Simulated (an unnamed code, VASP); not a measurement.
Ti3O4 in VASP and in the unnamed code

Contents of INCAR:

```
PREC = Accurate
ENCUT = 520
EDIFF = 1E-6
ISMEAR = 0
SIGMA = 0.15
LREAL = F
LASPH = T
NELM = 100
ALGO = Normal
ISIF = 2
LWAVE = F
LCHARG = F
GGA = PS
NBANDS = 39
```

File KPOINTS:

```
regular mesh
0
Gamma
  8 8 14
```

The input POSCAR:

```
Ti3O4
1.0
    2.9128162305     -4.0303540204      0.0000000000
    2.9128162305      4.0303540204      0.0000000000
    0.0000000000      0.0000000000      2.9690273776
Ti O
3 4
Direct
    0.0000000000      0.0000000000      0.5000000000
    0.5000000000      0.0000000000      0.0000000000
    0.0000000000      0.5000000000      0.0000000000
    0.7537004257      0.7537004257      0.0000000000
    0.2477112829      0.7522887171      0.5000000000
    0.2462995743      0.2462995743      0.0000000000
    0.7522887171      0.2477112829      0.5000000000
```

Input for the unnamed code:

```yaml
crystal:
  lattice:
    - [2.9128162305, -4.0303540204, 0.0]
    - [2.9128162305, 4.0303540204, 0.0]
    - [0.0, 0.0, 2.9690273776]
  atoms:
    - { symbol: Ti, position: [0.0, 0.0, 0.5] }
    - { symbol: Ti, position: [0.5, 0.0, 0.0] }
    - { symbol: Ti, position: [0.0, 0.5, 0.0] }
    - { symbol: O, position: [0.7537004257, 0.7537004257, 0.0] }
    - { symbol: O, position: [0.2477112829, 0.7522887171, 0.5] }
    - { symbol: O, position: [0.2462995743, 0.2462995743, 0.0] }
    - { symbol: O, position: [0.7522887171, 0.2477112829, 0.5] }
basis:
  ecutwfc: 420
kpoints:
  mp_grid: { grid: [8, 8, 14] }
hamiltonian:
  xc: pbesol
scf:
  occupations: { method: gaussian, width: 0.15 }
output:
  forces: true
  stress: true
  eigenvalues: true
```

Change from the starting cell: mode 11 (425.2 1/cm) frozen in, largest displacement -0.090 Å.

Alike in both runs: task single point; functional PBEsol; k mesh 8 × 8 × 14; occupations gaussian, width 0.15 eV; no spin polarisation.

|  | VASP | unnamed code |
| --- | --- | --- |
| version | VASP 6.6.1 | unnamed code |
| potentials or method | VASP PAW PBE potentials, release 64 (Ti_sv, O) | scalar-relativistic, plane waves, PAW |
| plane-wave cutoff (eV) | 520 | 420 |
| valence electrons in the cell | 60 | 60 |

The unnamed code gave:

- gap on the k mesh at the Fermi level (eV): none
- pressure (GPa): 1.0
- traceless stress, the component that is largest in VASP (GPa): 5.70
- rms of the force components (eV/Å): 0.365

Problem. What did VASP give for the same quantities?

Solution. gap on the k mesh at the Fermi level (eV): none; pressure (GPa): 1.8; traceless stress, the component that is largest in VASP (GPa): 5.85; rms of the force components (eV/Å): 0.369.

VASP's potentials were made for PBE, not for PBEsol. Atom by atom the forces differ by 0.012 eV/Å (rms over components). A gap of «none» marks a metal or a gap that the smearing closes.

How long it took:

|  | VASP | unnamed code |
| --- | --- | --- |
| wall time | not given | 23 s |
| run on | 1 core | 2 threads |
| processor | Intel Xeon 8259CL | Intel Xeon at 2.5 GHz (Skylake/Cascade Lake) |
| launch command | `mpirun -np 1 vasp_std > vasp.out` | `dft run input.yaml --threads 2 --pin off --max-ram 5120MiB --backend cpu --events-out ev --progress --plain --runs-dir out` |

Each time is that of a single run on a host shared with other jobs, which can slow it. A time includes anything else that the run computed. The unnamed code was a development build. These times show the scale of the cost.
